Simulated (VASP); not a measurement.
# Hf (R-3m) in VASP: single point with r2SCAN

Aim: the single point of Hf with r2SCAN.

All numbers are computed with VASP 6.6.1; they aren't measurements. Logs are shortened: lines on timing, memory, paths and dates and some standing lists are left out, and cuts for length are marked.

## 1. The cell of the first run

The structure is trigonal, space group R-3m (No. 166). The conventional cell has a = 6.432 Å, b = 6.432 Å, c = 1.969 Å, α = 90.00°, β = 90.00°, γ = 120.00°. Within 2.6 Å of Hf (site symmetry -3m) lie 2 Hf at 1.97 Å.

## 2. Single point, r2SCAN

POSCAR

```
Hf
1.0
   -2.6531837442      1.8951312459      1.8951312459
    1.8951312459     -2.6531837442      1.8951312459
    1.8951312459      1.8951312459     -2.6531837442
Hf
1
Direct
    0.0000000000      0.0000000000      0.0000000000
```

INCAR.step1

```
SYSTEM = Hf
  ALGO = Normal
  EDIFF = 1E-4
  ENCUT = 520
  GGA = PE
  ISMEAR = 0
  LASPH = .True.
  LCHARG = .False.
  LREAL = .False.
  LWAVE = .True.
  NBANDS = 11
  NELM = 80
  PREC = Accurate
  SIGMA = 0.15
```

INCAR.step2

```
SYSTEM = Hf
  ALGO = Normal
  EDIFF = 1E-6
  ENCUT = 520
  ISIF = 2
  ISMEAR = 0
  ISTART = 1
  LASPH = .True.
  LCHARG = .True.
  LELF = .True.
  LMIXTAU = .True.
  LREAL = .False.
  LVHAR = .True.
  LWAVE = .False.
  METAGGA = R2SCAN
  NBANDS = 11
  NELM = 80
  PREC = Accurate
  SIGMA = 0.15
```

KPOINTS

```
k-points
0
Gamma
  20 20 20
  0 0 0
```

Potentials or basis: VASP PAW PBE potentials, release 64 (Hf_pv).

Launch:

```bash
$ cat potpaw_PBE.64/Hf_pv/POTCAR > POTCAR
$ cp INCAR.step1 INCAR
$ mpirun -np 1 vasp_std > vasp.out
$ cp INCAR.step2 INCAR
$ mpirun -np 1 vasp_std > vasp.out
```

OUTCAR:

```text
SYSTEM = Hf
   EDIFF = 1E-6
   ENCUT = 520
   ISIF = 2
   ISMEAR = 0
   ISTART = 1
   LASPH = .True.
   LREAL = .False.
   METAGGA = R2SCAN
   NELM = 80
   PREC = Accurate

 ion  position               nearest neighbor table
   1  0.000  0.000  0.000-

  LATTYP: Found a trigonal (rhomboedric) cell.
 ALAT       =     3.7712635626
 COS(alpha) =    -0.4545454545

  Lattice vectors:

 A1 = (  -2.6531837442,   1.8951312459,   1.8951312459)
 A2 = (   1.8951312459,  -2.6531837442,   1.8951312459)
 A3 = (   1.8951312459,   1.8951312459,  -2.6531837442)

Analysis of symmetry for initial positions (statically):
=====================================================================
 Subroutine PRICEL returns:
 Original cell was already a primitive cell.

 Routine SETGRP: Setting up the symmetry group for a
 trigonal (rhombohedral) supercell.

 Subroutine GETGRP returns: Found 12 space group operations
 (whereof 12 operations were pure point group operations)
 out of a pool of 12 trial point group operations.

The static configuration has the point symmetry D_3d.

Analysis of symmetry for dynamics (positions and initial velocities):
=====================================================================
 Subroutine PRICEL returns:
 Original cell was already a primitive cell.

 Routine SETGRP: Setting up the symmetry group for a
 trigonal (rhombohedral) supercell.

 Subroutine GETGRP returns: Found 12 space group operations
 (whereof 12 operations were pure point group operations)
 out of a pool of 12 trial point group operations.

The dynamic configuration has the point symmetry D_3d.

 Subroutine INISYM returns: Found 12 space group operations
 (whereof 12 operations are pure point group operations),
 and found     1 'primitive' translations

----------------------------------------------------------------------------------------

                                     Primitive cell

  volume of cell :      23.5229

  direct lattice vectors                    reciprocal lattice vectors
    -2.653183744  1.895131246  1.895131246     0.146574428  0.366436069  0.366436069
     1.895131246 -2.653183744  1.895131246     0.366436069  0.146574428  0.366436069
     1.895131246  1.895131246 -2.653183744     0.366436069  0.366436069  0.146574428

  length of vectors
     3.771263563  3.771263563  3.771263563     0.538548836  0.538548836  0.538548836

  position of ions in fractional coordinates (direct lattice)
     0.000000000  0.000000000  0.000000000

  ion indices of the primitive-cell ions
   primitive index   ion index
                 1           1

----------------------------------------------------------------------------------------

 KPOINTS: k-points

Automatic generation of k-mesh.
 Grid dimensions read from file:
 generate k-points for:   20   20   20

 Generating k-lattice:

  Cartesian coordinates                     Fractional coordinates (reciprocal lattice)
     0.007328721  0.018321803  0.018321803     0.050000000  0.000000000  0.000000000
     0.018321803  0.007328721  0.018321803     0.000000000  0.050000000  0.000000000
     0.018321803  0.018321803  0.007328721     0.000000000  0.000000000  0.050000000

  Length of vectors
     0.026927442  0.026927442  0.026927442

  Shift w.r.t. Gamma in fractional coordinates (k-lattice)
     0.000000000  0.000000000  0.000000000

 Subroutine IBZKPT returns following result:
 ===========================================

 Found    781 irreducible k-points:

 Following reciprocal coordinates:
            Coordinates               Weight
  0.000000  0.000000  0.000000      1.000000
  0.050000  0.000000  0.000000      6.000000
  0.100000 -0.000000 -0.000000      6.000000
  0.150000  0.000000  0.000000      6.000000
  0.200000 -0.000000 -0.000000      6.000000
  0.250000  0.000000  0.000000      6.000000
[... 16 lines left out ...]
 -0.400000  0.050000 -0.000000     12.000000
 -0.350000  0.050000  0.000000     12.000000
 [... further k-points ...]
   k-points           NKPTS =    781   k-points in BZ     NKDIM =    781   number of bands    NBANDS=     11
   number of dos      NEDOS =    301   number of ions     NIONS =      1
   total plane-waves  NPLWV =  21952
   dimension x,y,z NGX =    28 NGY =   28 NGZ =   28
   dimension x,y,z NGXF=    56 NGYF=   56 NGZF=   56
   ions per type =               1
   NGX,Y,Z   is equivalent  to a cutoff of  12.34, 12.34, 12.34 a.u.
   NGXF,Y,Z  is equivalent  to a cutoff of  24.69, 24.69, 24.69 a.u.
 SYSTEM =  Hf
   PREC   = accura    normal or accurate (medium, high low for compatibility)
   ISTART =      1    job   : 0-new  1-cont  2-samecut
   ICHARG =      0    charge: 1-file 2-atom 10-const
   ISPIN  =      1    spin polarized calculation?
   LNONCOLLINEAR =      F non collinear calculations
   LSORBIT =      F    spin-orbit coupling
   LASPH  =      T    aspherical Exc in radial PAW
   ENCUT  =  520.0 eV  38.22 Ry    6.18 a.u.   7.01  7.01  7.01*2*pi/ulx,y,z
   NELM   =     80;   NELMIN=  2; NELMDL=  0     # of ELM steps
   EDIFF  = 0.1E-05   stopping-criterion for ELM
   LREAL  =      F    real-space projection
   EDIFFG = 0.1E-04   stopping-criterion for IOM
   NSW    =      0    number of steps for IOM
   IBRION =     -1    ionic relax: 0-MD 1-quasi-New 2-CG
   NFREE  =      0    steps in history (QN), initial steepest desc. (CG)
   ISIF   =      2    stress and relaxation
   ISYM   =      2    0-nonsym 1-usesym 2-fastsym
   POTIM  = 0.5000    time-step for ionic-motion
   TEBEG  =    0.0;   TEEND  =   0.0 temperature during run
   PSTRESS=    0.0 pullay stress
   NELECT =      10.0000    total number of electrons
   NUPDOWN=      -1.0000    fix difference up-down
   EMIN   =  10.00;   EMAX   =-10.00  energy-range for DOS
   EFERMI =   0.00;   METHOD = LEGACY
   ISMEAR =     0;   SIGMA  =   0.15  broadening in eV -4-tet -1-fermi 0-gaus
   EFERMI_NEDOS =   21; number of points for ismear=-14 and -15
   IALGO  =     38    algorithm
   IMIX   =      4    mixing-type and parameters
     AMIX     =   0.40;   BMIX     =  1.00
     AMIX_MAG =   1.60;   BMIX_MAG =  1.00
  volume/ion in A,a.u.               =      23.52       158.74
  Fermi-wavevector in a.u.,A,eV,Ry     =   1.230961  2.326179 20.616432  1.515265
  Thomas-Fermi vector in A             =   2.365789
   LORBIT       =      0    0 simple, 1 ext, 2 COOP (PROOUT), +10 PAW based schemes
   METAGGA = R2SCAN    functional components
   LHFCALC =     F    Hartree Fock is set to
   AEXX    =    0.0000 exact exchange contribution
   IVDW    =     0    specifies the selected vdW correction
   LEPSILON=     F    determine dielectric tensor
   LRPA    =     F    only Hartree local field effects (RPA)
 non-spin polarized calculation
 Gauss-broadening in eV      SIGMA  =   0.15
  energy-cutoff  :      520.00
  volume of cell :       23.52
 maximum number of plane-waves:       645
   NGX = 13   NGY = 13   NGZ = 13

 number of electron      10.0000001 magnetization

 Free energy of the ion-electron system (eV)
  ---------------------------------------------------
  ext. energy  EPLUGINS =         0.00000000
  ---------------------------------------------------
  free energy    TOTEN  =       -40.02935722 eV

  energy without entropy =      -40.02181684  energy(sigma->0) =      -40.02558703

 E-fermi :   3.2749     XC(G=0): -11.4453

 val. band max:        3.2683030766   @ k =  -0.1000   0.0500   0.0500
 cond. band min:       3.2833457113   @ k =  -0.0500   0.0500   0.0500
 fundamental gap:      0.0150426347
 Fermi energy:         3.2749328995

 k-point     1 :       0.0000    0.0000    0.0000
  band No.  band energies     occupation
      1     -29.1143      2.00000
      2     -29.1143      2.00000
      3     -21.8712      2.00000
      4      -2.7148      2.00000
      5       1.0833      2.00000
      6       3.1303      1.82731
      7       3.1303      1.82730
      8      12.0551      0.00000
      9      16.8951      0.00000
     10      17.4688      0.00000
     11      17.4688      0.00000

 k-point     2 :       0.0500    0.0000    0.0000
  band No.  band energies     occupation
      1     -29.0661      2.00000
      2     -29.0651      2.00000
      3     -22.4137      2.00000
      4      -2.5931      2.00000
      5       1.8236      2.00000
      6       3.2029      1.50277
      7       3.2381      1.27142
      8      12.2045      0.00000
      9      15.5355      0.00000
     10      15.5860      0.00000
     11      16.8604      0.00000

 k-point     3 :       0.1000   -0.0000   -0.0000
  band No.  band energies     occupation
      1     -28.9241      2.00000
      2     -28.9203      2.00000
      3     -23.8459      2.00000
      4      -2.2304      2.00000
      5       3.4212      0.16797
      6       3.5593      0.00733
      7       3.8416      0.00000
      8      12.6468      0.00000
      9      13.0405      0.00000
     10      13.1428      0.00000
     11      16.7612      0.00000

 k-point     4 :       0.1500    0.0000    0.0000
  band No.  band energies     occupation
      1     -28.6960      2.00000
      2     -28.6879      2.00000
      3     -25.7777      2.00000
      4      -1.6320      2.00000
      5       3.7843      0.00000
      6       4.0858      0.00000
      7       6.7113      0.00000
      8      10.4754      0.00000
      9      10.6024      0.00000
     10      13.3710      0.00000
     11      16.6142      0.00000
[... 239 lines left out ...]
 k-point    22 :      -0.4500    0.0500    0.0000
  band No.  band energies     occupation
      1     -34.3543      2.00000
      2     -27.0100      2.00000
      3     -26.9758      2.00000
      4       0.0621      2.00000
      5       0.7335      2.00000
      6       5.9028      0.00000
      7       7.6467      0.00000
      8       9.3216      0.00000
      9      13.4988      0.00000
     10      15.6136      0.00000
     11      16.7104      0.00000

 k-point    23 :      -0.4000    0.0500   -0.0000
  band No.  band energies     occupation
      1     -33.2328      2.00000
      2     -27.3172      2.00000
      3     -27.2832      2.00000
      4       0.9990      2.00000
      5       1.9686      2.00000
      6       4.4331      0.00000
      7       6.7001      0.00000
      8       8.2670      0.00000
      9      15.0313      0.00000
     10      15.7930      0.00000
     11      17.1308      0.00000

 k-point    24 :      -0.3500    0.0500    0.0000
  band No.  band energies     occupation
      1     -31.7268      2.00000
      2     -27.6805      2.00000
      3     -27.6485      2.00000
      4       1.2995      2.00000
      5       3.5490      0.00976
      6       4.1733      0.00000
      7       5.8733      0.00000
      8       7.1658      0.00000
      9      14.9670      0.00000
     10      16.1150      0.00000
     11      16.8241      0.00000

 [... further k-points ...]

------------------------ aborting loop because EDIFF is reached ----------------------------------------

  FORCE on cell =-STRESS in cart. coord.  units (eV):
  Direction    XX          YY          ZZ          XY          YZ          ZX
  --------------------------------------------------------------------------------------
  -------------------------------------------------------------------------------------
  Total        8.0329551      8.0329551      8.0329551     11.7539187     11.7539187     11.7539187
  in kB      547.1347691    547.1347691    547.1347691    800.5743171    800.5743171    800.5743171
  external PRESSURE =     547.1347691 kB  Pullay stress =       0.0000000 kB

 VOLUME and BASIS-vectors are now :
 -----------------------------------------------------------------------------
  energy-cutoff  :      520.00
  volume of cell :       23.52
      direct lattice vectors                 reciprocal lattice vectors
    -2.653183744  1.895131246  1.895131246     0.146574428  0.366436069  0.366436069
     1.895131246 -2.653183744  1.895131246     0.366436069  0.146574428  0.366436069
     1.895131246  1.895131246 -2.653183744     0.366436069  0.366436069  0.146574428

 POSITION                                       TOTAL-FORCE (eV/Angst)
 -----------------------------------------------------------------------------------
      0.00000      0.00000      0.00000        -0.000000      0.000000      0.000000
 -----------------------------------------------------------------------------------
    total drift:                               -0.000000      0.000000      0.000000

  FREE ENERGIE OF THE ION-ELECTRON SYSTEM (eV)
  ---------------------------------------------------
  free  energy   TOTEN  =       -40.0293572226 eV

  energy  without entropy=      -40.0218168376  energy(sigma->0) =      -40.02558703
```

Run time: 38 min. Hardware: 1 thread of Intel Xeon 8259CL, shared host; peak memory 0.3 GiB.

What came out:

- Free energy: -40.0294 eV
- Pressure: 54.7 GPa
- Band gap on the k mesh: zero (bands 5 and 6 overlap by 3.71 eV)

Caveat: atoms lie so close that the PAW spheres overlap strongly, which falsifies energies and pressures; the cell stands under pressure; the PAW data sets were made with another functional, which shifts forces and pressure a little; spin-orbit coupling is left out, which moves the levels of the heavy elements.
